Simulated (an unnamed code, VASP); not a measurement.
## One calculation of CaO, two programs

```xyz
2
Lattice="0.0000 2.4535 2.4535 2.4535 0.0000 2.4535 2.4535 2.4535 0.0000" Properties=species:S:1:pos:R:3 pbc="T T T"
Ca    0.0000    0.0000    0.0000
O     2.4535    2.4535    2.4535
```

Alike in both runs: task single point; functional LDA; k mesh 8 × 8 × 8; occupations gaussian, width 0.02 eV; no spin polarisation.

|  | VASP | unnamed code |
| --- | --- | --- |
| version | VASP 6.6.1 | unnamed code |
| potentials or method | VASP PAW LDA potentials, release 64 (Ca_sv, O) | scalar-relativistic, plane waves, PAW |
| plane-wave cutoff (eV) | 600 | 420 |
| valence electrons in the cell | 16 | 16 |

VASP gave:

```
gap on the k mesh at the Fermi level (eV) : 3.48
least direct gap on the mesh (eV)         : 3.87
pressure (GPa)                            : -11.7
```

Task: What did the unnamed code give for the same quantities?

Result: gap on the k mesh at the Fermi level (eV): 3.50; least direct gap on the mesh (eV): 3.89; pressure (GPa): -12.2.

The unnamed code warns that its potentials were made for another functional, while VASP's fit it. LDA's correlation is that of Perdew and Zunger in VASP and of Perdew and Wang (1992) in the unnamed code.

Cost of the runs:

- unnamed code: 0.44 s of wall time on 2 threads of an Intel Xeon 6975P-C (Granite Rapids), started by `dft run input.yaml --threads 2 --pin off --max-ram 6144MiB --backend cpu --events-out ev --progress --plain --runs-dir out`.

Each time is that of a single run on a host shared with other jobs, which can slow it. A time includes anything else that the run computed. The unnamed code was a development build. These times show the scale of the cost.
